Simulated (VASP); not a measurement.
Crystal: Pt.

```
CELL_PARAMETERS angstrom
0.00000 1.96000 1.96000
1.96000 0.00000 1.96000
1.96000 1.96000 0.00000
ATOMIC_POSITIONS crystal
Pt 0.00000 0.00000 0.00000
```

* Program: VASP 6.6.1
* Task: relaxation of cell and atoms
* Functional: LDA
* Potentials or basis: VASP PAW LDA potentials, release 64 (Pt)
* Cutoff: 500 eV
* k mesh: 18 × 18 × 18
* Occupations: gaussian, width 0.1 eV
* Spin: no spin polarisation

At the start: pressure -5.2 GPa; volume 15.06 Å³/atom.

How do energy, volume and symmetry change on relaxing?

Over 4 steps the energy falls by 4.3 meV/atom and the volume is 14.80 Å³/atom (-1.8 %); space group Fm-3m (No. 225, to 0.1 Å) before and after.

Step by step:
```tsv
step	energy change (eV)	largest force (eV/Å)	pressure (GPa)	volume (Å³)
1	0.0000	0.0000	-5.16	15.06
2	0.0384	0.0000	18.87	14.03
3	-0.0043	0.0000	-0.12	14.80
4	-0.0043	0.0000	-0.01	14.80
```

Final structure:
```
CELL_PARAMETERS angstrom
0.00000 1.94850 1.94850
1.94850 0.00000 1.94850
1.94850 1.94850 0.00000
ATOMIC_POSITIONS crystal
Pt 0.00000 0.00000 0.00000
```

Cost: the LDA cell relaxation behind this took 54 s of wall time on one MPI rank of Intel Xeon 8481C. The command was `mpirun -np 1 vasp_std > vasp.out`. The host was shared, so the time is rough.
